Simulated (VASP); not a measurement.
A run of VASP 6.6.1 is set up as follows.

INCAR

```
PREC = Accurate
ENCUT = 450
EDIFF = 1E-7
ISMEAR = 0
SIGMA = 0.05
LREAL = False
LASPH = True
NELM = 120
ALGO = Normal
ISIF = 2
LWAVE = False
LCHARG = False
LDIPOL = True
IDIPOL = 3
DIPOL = 0.5 0.5 0.500
GGA = PE
IVDW = 12
IBRION = 2
NSW = 60
EDIFFG = -0.04
GGA_COMPAT = False
NELMIN = 4
NELMDL = -8
```

The input KPOINTS:

```
regular mesh
0
Gamma
  9 9 1
```

POSCAR

```
MoSe2
1.0
    3.2333693623      0.0000000000      0.0000000000
   -1.6166846811      2.8001800075      0.0000000000
    0.0000000000      0.0000000000     21.4730863161
Mo Se
1 2
Direct
    0.0000000000      0.0000000000      0.5000000000
    0.3333333333      0.6666666667      0.5808706831
    0.6666666667      0.3333333333      0.4191293169
```

Potentials or basis: VASP PAW PBE potentials, release 64 (Mo_sv, Se).

The run is started by

```sh
$ cat potpaw_PBE.64/Mo_sv/POTCAR potpaw_PBE.64/Se/POTCAR > POTCAR
$ mpirun -np 1 vasp_std > vasp.out
```

(1) What does it give for the band gap on the k mesh?

(2) Estimate the dispersion energy per atom.

Answers

(1) zero (bands 13 and 14 overlap by 0.33 eV).

(2) -0.354 eV.

Caveat: the relaxation stopped at its first step, so nothing moved.

Time and hardware: the PBE+D3(BJ) relaxation behind this (3 atoms in its input) took 99 s on one MPI rank of virtual AMD Turin. The host was shared with other jobs.
